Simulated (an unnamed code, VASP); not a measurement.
## SnO2: VASP beside the unnamed code

Contents of INCAR:

```
PREC = Accurate ; ENCUT = 600
EDIFF = 1E-6 ; ISMEAR = 0
SIGMA = 0.1 ; LREAL = F
LASPH = T ; NELM = 120
ALGO = Normal ; ISIF = 2
LWAVE = F ; LCHARG = F
GGA = PE ; NBANDS = 35
GGA_COMPAT = F
```

KPOINTS

```
Automatic mesh
0
Gamma
  4 4 6
```

Contents of POSCAR:

```
SnO2
1.0
    4.6968230732      0.0000000000      0.0000000000
    0.0000000000      4.6968230732      0.0000000000
    0.0000000000      0.0000000000      3.3141596686
Sn O
2 4
Direct
    0.0000000000      0.0000000000      0.0000000000
    0.5000000000      0.5000000000      0.5000000000
    0.6930000000      0.6930000000      0.0000000000
    0.3070000000      0.3070000000      0.0000000000
    0.8070000000      0.1930000000      0.5000000000
    0.1930000000      0.8070000000      0.5000000000
```

Input for the unnamed code:

```yaml
crystal:
  lattice:
    - [4.6968230707, 0.0, 0.0]
    - [0.0, 4.6968230707, 0.0]
    - [0.0, 0.0, 3.3141596867]
  atoms:
    - { symbol: Sn, position: [0.0, 0.0, 0.0] }
    - { symbol: O, position: [0.693, 0.693, 0.0] }
    - { symbol: O, position: [0.307, 0.307, 0.0] }
    - { symbol: Sn, position: [0.5, 0.5, 0.5] }
    - { symbol: O, position: [0.807, 0.193, 0.5] }
    - { symbol: O, position: [0.193, 0.807, 0.5] }
basis:
  ecutwfc: 420
kpoints:
  mp_grid: { grid: [4, 4, 6] }
hamiltonian:
  xc: pbe
  pseudopotentials: { kind: paw, paw: { folder: soft_1 } }
scf:
  occupations: { method: gaussian, width: 0.1 }
output:
  forces: true
  stress: true
  eigenvalues: true
```

Alike in both runs: task single point; functional PBE; k mesh 4 × 4 × 6; occupations gaussian, width 0.1 eV; no spin polarisation.

|  | VASP | unnamed code |
| --- | --- | --- |
| version | VASP 6.6.1 | unnamed code |
| potentials or method | VASP PAW PBE potentials, release 64 (Sn_d, O) | scalar-relativistic, plane waves, PAW |
| plane-wave cutoff (eV) | 600 | 420 |
| valence electrons in the cell | 52 | 52 |

The unnamed code gave:

```
gap on the k mesh at the Fermi level (eV) : 0.88
least direct gap on the mesh (eV)         : 0.88
pressure (GPa)                            : 4.5
```

What did VASP give for the same quantities?

gap on the k mesh at the Fermi level (eV): 0.86; least direct gap on the mesh (eV): 0.86; pressure (GPa): 5.0.

The functional is the same, so the differences come from potentials, cutoffs and numerics.

How long it took:

|  | VASP | unnamed code |
| --- | --- | --- |
| wall time | not given | 3.4 s |
| run on | 1 core | 8 threads |
| processor | Intel Xeon 8259CL | AMD EPYC (Zen 3) |
| launch command | `mpirun -np 1 vasp_std > vasp.out` | `dft run input.yaml --threads 8 --pin off --max-ram 22528MiB --backend cpu --events-out ev --progress --plain --runs-dir out` |

Each run was timed once on a host shared with other jobs, which can slow it. A time includes anything else that the run computed. The unnamed code was a development build.
